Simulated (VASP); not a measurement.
# CuSi16 (a cell with a defect) in VASP: single point with PBE

Aim: the single point of CuSi16 (a cell with a defect) with PBE.

Everything below comes from runs of VASP 6.6.1. Logs are shortened: lines on timing, memory, paths and dates and some standing lists are left out, and cuts for length are marked.

**1. The cell of the first run**

The cell holds a defect, 17 atoms: a = 7.679 Å, b = 7.679 Å, c = 7.679 Å, α = 60.00°, β = 60.00°, γ = 60.00°.

**2. Single point, PBE**

INCAR

```
SYSTEM = CuSi16
PREC = Accurate
ENCUT = 520
EDIFF = 1E-6
ISMEAR = 0
SIGMA = 0.05
LREAL = Auto
LASPH = .TRUE.
NELM = 80
ALGO = Normal
ISIF = 2
LWAVE = .FALSE.
LCHARG = .FALSE.
GGA = PE
NBANDS = 52
NELECT = 74.0
```

KPOINTS

```
Automatic mesh
0
G
  2 2 2
  0 0 0
```

POSCAR

```
CuSi16
1.0
    0.0000000000      5.4300000000      5.4300000000
    5.4300000000      0.0000000000      5.4300000000
    5.4300000000      5.4300000000      0.0000000000
Si Cu
16 1
Direct
   -0.0118419890     -0.0107930018     -0.0137887661
    0.1091173112      0.1083163904      0.1180195212
    0.0056110497      0.0050583794      0.4863556169
    0.1270308471      0.1276139042      0.6139374770
    0.0112999079      0.4792724678      0.0053645488
    0.1233606814      0.6163630755      0.1276455801
    0.0097395028      0.5007809392      0.4989680479
    0.1459534991      0.6131667587      0.6215941989
    0.4798341621      0.0100873849      0.0046940147
    0.6151650092      0.1236567219      0.1272893186
    0.5003112339      0.0090482505      0.4986344383
    0.6138747698      0.1444060773      0.6208406998
    0.4965267956      0.4967802026      0.0113641805
    0.6195604972      0.6182240331      0.1385761510
    0.5167723757      0.5151206262      0.5070495396
    0.6361030387      0.6355472376      0.6392746777
    0.8158499079      0.8145307551      0.8163478821
```

Potentials or basis: VASP PAW PBE potentials, release 64 (Si, Cu).

Run with:

```sh
$ cat potpaw_PBE.64/Si/POTCAR potpaw_PBE.64/Cu/POTCAR > POTCAR
$ mpirun -np 1 vasp_std > vasp.out
```

OUTCAR:

```text
SYSTEM = CuSi16
   PREC = Accurate
   ENCUT = 520
   EDIFF = 1E-6
   ISMEAR = 0
   LREAL = Auto
   LASPH = .TRUE.
   NELM = 80
   ISIF = 2
   GGA = PE
   NELECT = 74.0

 ion  position               nearest neighbor table
   1  0.988  0.989  0.986-   2 2.33   4 2.34   6 2.35  10 2.35
   2  0.109  0.108  0.118-   3 2.32   1 2.33   9 2.34   5 2.34
   3  0.006  0.005  0.486-   2 2.32  17 2.33   4 2.33  12 2.46   8 2.46
   4  0.127  0.128  0.614-   3 2.33   1 2.34   7 2.34  11 2.34
   5  0.011  0.479  0.005-   6 2.33   2 2.34  17 2.36   8 2.41  14 2.46
   6  0.123  0.616  0.128-   5 2.33   7 2.33  13 2.34   1 2.35
   7  0.010  0.501  0.499-   8 2.33   6 2.33   4 2.34  16 2.35
   8  0.146  0.613  0.622-   7 2.33  15 2.34  17 2.38   5 2.41   3 2.46
   9  0.480  0.010  0.005-  10 2.33   2 2.34  17 2.36  12 2.41  14 2.46
  10  0.615  0.124  0.127-   9 2.33  11 2.33  13 2.34   1 2.35
  11  0.500  0.009  0.499-  12 2.33  10 2.33   4 2.34  16 2.35
  12  0.614  0.144  0.621-  11 2.33  15 2.34  17 2.38   9 2.41   3 2.46
  13  0.497  0.497  0.011-  14 2.33   6 2.34  10 2.34  16 2.34
  14  0.620  0.618  0.139-  15 2.33  13 2.33  17 2.34   5 2.46   9 2.46
  15  0.517  0.515  0.507-  14 2.33  16 2.33   8 2.34  12 2.34
  16  0.636  0.636  0.639-  15 2.33  13 2.34  11 2.35   7 2.35
  17  0.816  0.815  0.816-   3 2.33  14 2.34   5 2.36   9 2.36   8 2.38  12 2.38

  LATTYP: Found a face centered cubic cell.
 ALAT       =    10.8600000000

  Lattice vectors:

 A1 = (   0.0000000000,   5.4300000000,   5.4300000000)
 A2 = (   5.4300000000,   0.0000000000,   5.4300000000)
 A3 = (   5.4300000000,   5.4300000000,   0.0000000000)

Analysis of symmetry for initial positions (statically):
=====================================================================
 Subroutine PRICEL returns:
 Original cell was already a primitive cell.

 Routine SETGRP: Setting up the symmetry group for a
 face centered cubic supercell.

 Subroutine GETGRP returns: Found  1 space group operations
 (whereof  1 operations were pure point group operations)
 out of a pool of 48 trial point group operations.

The static configuration has the point symmetry C_1 .

Analysis of symmetry for dynamics (positions and initial velocities):
=====================================================================
 Subroutine PRICEL returns:
 Original cell was already a primitive cell.

 Routine SETGRP: Setting up the symmetry group for a
 face centered cubic supercell.

 Subroutine GETGRP returns: Found  1 space group operations
 (whereof  1 operations were pure point group operations)
 out of a pool of 48 trial point group operations.

The dynamic configuration has the point symmetry C_1 .

 Subroutine INISYM returns: Found  1 space group operations
 (whereof  1 operations are pure point group operations),
 and found     1 'primitive' translations

----------------------------------------------------------------------------------------

                                     Primitive cell

  volume of cell :     320.2060

  direct lattice vectors                    reciprocal lattice vectors
     0.000000000  5.430000000  5.430000000    -0.092081031  0.092081031  0.092081031
     5.430000000  0.000000000  5.430000000     0.092081031 -0.092081031  0.092081031
     5.430000000  5.430000000  0.000000000     0.092081031  0.092081031 -0.092081031

  length of vectors
     7.679179644  7.679179644  7.679179644     0.159489025  0.159489025  0.159489025

  position of ions in fractional coordinates (direct lattice)
     0.988158011  0.989206998  0.986211234
     0.109117311  0.108316390  0.118019521
     0.005611050  0.005058379  0.486355617
     0.127030847  0.127613904  0.613937477
     0.011299908  0.479272468  0.005364549
     0.123360681  0.616363075  0.127645580
[... 9 lines left out ...]
     0.636103039  0.635547238  0.639274678
     0.815849908  0.814530755  0.816347882

  ion indices of the primitive-cell ions
   primitive index   ion index
                 1           1
                 2           2
                 3           3
                 4           4
                 5           5
                 6           6
[... 9 lines left out ...]
                16          16
                17          17

----------------------------------------------------------------------------------------

 KPOINTS: Automatic mesh

Automatic generation of k-mesh.
 Grid dimensions read from file:
 generate k-points for:    2    2    2

 Generating k-lattice:

  Cartesian coordinates                     Fractional coordinates (reciprocal lattice)
    -0.046040516  0.046040516  0.046040516     0.500000000  0.000000000  0.000000000
     0.046040516 -0.046040516  0.046040516     0.000000000  0.500000000  0.000000000
     0.046040516  0.046040516 -0.046040516     0.000000000  0.000000000  0.500000000

  Length of vectors
     0.079744512  0.079744512  0.079744512

  Shift w.r.t. Gamma in fractional coordinates (k-lattice)
     0.000000000  0.000000000  0.000000000

 Subroutine IBZKPT returns following result:
 ===========================================

 Found      8 irreducible k-points:

 Following reciprocal coordinates:
            Coordinates               Weight
  0.000000  0.000000  0.000000      1.000000
  0.500000  0.000000  0.000000      1.000000
  0.000000  0.500000  0.000000      1.000000
  0.000000  0.000000  0.500000      1.000000
  0.500000  0.500000  0.500000      1.000000
  0.500000  0.500000  0.000000      1.000000
  0.000000  0.500000  0.500000      1.000000
  0.500000  0.000000  0.500000      1.000000
   k-points           NKPTS =      8   k-points in BZ     NKDIM =      8   number of bands    NBANDS=     52
   number of dos      NEDOS =    301   number of ions     NIONS =     17
   total plane-waves  NPLWV = 216000
   dimension x,y,z NGX =    60 NGY =   60 NGZ =   60
   dimension x,y,z NGXF=   120 NGYF=  120 NGZF=  120
   ions per type =              16   1
   NGX,Y,Z   is equivalent  to a cutoff of  12.99, 12.99, 12.99 a.u.
   NGXF,Y,Z  is equivalent  to a cutoff of  25.98, 25.98, 25.98 a.u.
 SYSTEM =  CuSi16
   PREC   = accura    normal or accurate (medium, high low for compatibility)
   ISTART =      0    job   : 0-new  1-cont  2-samecut
   ICHARG =      2    charge: 1-file 2-atom 10-const
   ISPIN  =      1    spin polarized calculation?
   LNONCOLLINEAR =      F non collinear calculations
   LSORBIT =      F    spin-orbit coupling
   LASPH  =      T    aspherical Exc in radial PAW
   ENCUT  =  520.0 eV  38.22 Ry    6.18 a.u.  14.28 14.28 14.28*2*pi/ulx,y,z
   NELM   =     80;   NELMIN=  2; NELMDL= -5     # of ELM steps
   EDIFF  = 0.1E-05   stopping-criterion for ELM
   LREAL  =      T    real-space projection
   EDIFFG = 0.1E-04   stopping-criterion for IOM
   NSW    =      0    number of steps for IOM
   IBRION =     -1    ionic relax: 0-MD 1-quasi-New 2-CG
   NFREE  =      0    steps in history (QN), initial steepest desc. (CG)
   ISIF   =      2    stress and relaxation
   ISYM   =      2    0-nonsym 1-usesym 2-fastsym
   POTIM  = 0.5000    time-step for ionic-motion
   TEBEG  =    0.0;   TEEND  =   0.0 temperature during run
   PSTRESS=    0.0 pullay stress
   NELECT =      74.0000    total number of electrons
   NUPDOWN=      -1.0000    fix difference up-down
   EMIN   =  10.00;   EMAX   =-10.00  energy-range for DOS
   EFERMI =   0.00;   METHOD = LEGACY
   ISMEAR =     0;   SIGMA  =   0.05  broadening in eV -4-tet -1-fermi 0-gaus
   EFERMI_NEDOS =   21; number of points for ismear=-14 and -15
   IALGO  =     38    algorithm
   IMIX   =      4    mixing-type and parameters
     AMIX     =   0.40;   BMIX     =  1.00
     AMIX_MAG =   1.60;   BMIX_MAG =  1.00
  volume/ion in A,a.u.               =      18.84       127.11
  Fermi-wavevector in a.u.,A,eV,Ry     =   1.004636  1.898488 13.732283  1.009294
  Thomas-Fermi vector in A             =   2.137265
   LORBIT       =      0    0 simple, 1 ext, 2 COOP (PROOUT), +10 PAW based schemes
   GGA     = PE    functional components
   LHFCALC =     F    Hartree Fock is set to
   AEXX    =    0.0000 exact exchange contribution
   IVDW    =     0    specifies the selected vdW correction
   LEPSILON=     F    determine dielectric tensor
   LRPA    =     F    only Hartree local field effects (RPA)
 non-spin polarized calculation
 Gauss-broadening in eV      SIGMA  =   0.05
  energy-cutoff  :      520.00
  volume of cell :      320.21
 maximum number of plane-waves:      8646
 NGX is ok and might be reduce to    60

 number of electron      74.0000002 magnetization

 Free energy of the ion-electron system (eV)
  ---------------------------------------------------
  ext. energy  EPLUGINS =         0.00000000
  ---------------------------------------------------
  free energy    TOTEN  =       -94.17108989 eV

  energy without entropy =      -94.17050303  energy(sigma->0) =      -94.17079646

 E-fermi :   6.4079     XC(G=0):  -9.6167

 val. band max:        6.3285525904   @ k =   0.0000   0.0000   0.0000
 cond. band min:       6.4872984850   @ k =   0.0000   0.0000   0.0000
 fundamental gap:      0.1587458946
 Fermi energy:         6.4078761610

 k-point     1 :       0.0000    0.0000    0.0000
  band No.  band energies     occupation
      1      -5.8988      2.00000
      2      -3.5537      2.00000
      3      -3.5148      2.00000
      4      -3.4837      2.00000
      5      -3.4693      2.00000
      6      -1.9435      2.00000
[... 41 lines left out ...]
     48       8.4163      0.00000
     49       8.5039      0.00000

 k-point     2 :       0.5000    0.0000    0.0000
  band No.  band energies     occupation
      1      -5.1764      2.00000
      2      -4.9998      2.00000
      3      -3.3251      2.00000
      4      -3.2153      2.00000
      5      -3.1080      2.00000
      6      -3.0935      2.00000
[... 304 lines left out ...]
 k-point     8 :       0.5000    0.0000    0.5000
  band No.  band energies     occupation
      1      -4.9313      2.00000
      2      -4.7176      2.00000
      3      -3.9170      2.00000
      4      -3.7715      2.00000
      5      -3.7485      2.00000
      6      -3.7324      2.00000
[... 41 lines left out ...]
     48      10.4284      0.00000
     49      10.4518      0.00000
 [bands above 49 left out]

------------------------ aborting loop because EDIFF is reached ----------------------------------------

  FORCE on cell =-STRESS in cart. coord.  units (eV):
  Direction    XX          YY          ZZ          XY          YZ          ZX
  --------------------------------------------------------------------------------------
  -------------------------------------------------------------------------------------
  Total       -1.2857227     -1.3295484     -0.8794809      1.1157667      0.0193103     -0.0239521
  in kB       -6.4332200     -6.6525056     -4.4005555      5.5828310      0.0966205     -0.1198462
  external PRESSURE =      -5.8287603 kB  Pullay stress =       0.0000000 kB

 VOLUME and BASIS-vectors are now :
 -----------------------------------------------------------------------------
  energy-cutoff  :      520.00
  volume of cell :      320.21
      direct lattice vectors                 reciprocal lattice vectors
     0.000000000  5.430000000  5.430000000    -0.092081031  0.092081031  0.092081031
     5.430000000  0.000000000  5.430000000     0.092081031 -0.092081031  0.092081031
     5.430000000  5.430000000  0.000000000     0.092081031  0.092081031 -0.092081031

 POSITION                                       TOTAL-FORCE (eV/Angst)
 -----------------------------------------------------------------------------------
     10.72652     10.72082     10.73709        -0.005788     -0.003406      0.005276
      1.22900      1.23335      1.18066         0.020044     -0.002368      0.016762
      2.66838      2.67138      0.05794        -0.018861     -0.015421      0.012369
      4.02662      4.02346      1.38272        -0.000067      0.008411     -0.007297
      2.63158      0.09049      2.66381        -0.011495      0.027357     -0.013698
      4.03997      1.36296      4.01670        -0.015545     -0.006849     -0.008167
[... 9 lines left out ...]
      6.92228      6.92530      6.90506        -0.007221     -0.011299      0.000225
      8.85567      8.86283      8.85297         0.025461      0.007328      0.034757
 -----------------------------------------------------------------------------------
    total drift:                                0.002205     -0.001880     -0.000161

  FREE ENERGIE OF THE ION-ELECTRON SYSTEM (eV)
  ---------------------------------------------------
  free  energy   TOTEN  =       -94.1710898915 eV

  energy  without entropy=      -94.1705030290  energy(sigma->0) =      -94.17079646
```

It took 5.3 min on 1 thread of Intel Xeon Platinum 8488C (Sapphire Rapids), shared host; peak memory 0.49 GiB.

What came out:

```yaml
Free_energy: -94.1711 eV
Largest_force: 0.044 eV/Å
```

Forces on the atoms (eV/Å):
```
Si  -0.006 -0.003  0.005
Si   0.020 -0.002  0.017
Si  -0.019 -0.015  0.012
Si   0.000  0.008 -0.007
Si  -0.011  0.027 -0.014
Si  -0.016 -0.007 -0.008
Si   0.009  0.001 -0.006
Si  -0.015 -0.014 -0.001
Si   0.017  0.002  0.002
Si  -0.010  0.001  0.000
Si   0.002  0.006 -0.004
Si   0.002  0.001  0.002
Si   0.012  0.016  0.018
Si   0.015  0.003 -0.040
Si  -0.018 -0.020 -0.012
Si  -0.007 -0.011  0.000
Cu   0.025  0.007  0.035
```

Levels at points of the mesh, in eV from the Fermi level:
```
           k point  band 33  band 34  band 35  band 36  band 37  band 38  band 39  band 40  band 41  band 42
(0.00, 0.00, 0.00)    -1.18    -1.11    -0.51    -0.12    -0.08     0.08     0.12     0.54     0.59     0.76
(0.50, 0.00, 0.00)    -1.99    -1.08    -1.00    -0.92    -0.74     0.67     1.02     1.09     1.28     1.40
(0.00, 0.50, 0.00)    -2.00    -1.08    -1.00    -0.91    -0.74     0.67     1.02     1.09     1.28     1.39
(0.00, 0.00, 0.50)    -2.00    -1.09    -0.97    -0.91    -0.69     0.69     1.03     1.11     1.31     1.41
(0.50, 0.50, 0.50)    -2.17    -0.92    -0.91    -0.60    -0.43     0.58     0.98     1.45     1.47     1.56
(0.50, 0.50, 0.00)    -1.84    -1.67    -1.48    -1.47    -1.11     0.73     0.81     1.87     2.08     2.21
(0.00, 0.50, 0.50)    -1.79    -1.67    -1.48    -1.45    -1.17     0.73     0.83     1.88     2.07     2.21
(0.50, 0.00, 0.50)    -1.79    -1.67    -1.47    -1.45    -1.18     0.73     0.82     1.88     2.07     2.21
```

Caveat: the k points lie up to 0.50 Å⁻¹ apart; the cell carries a net charge on a neutralising background, which shifts energy and pressure; the cell is charged against a uniform background, so pressure and absolute levels hang on convention.
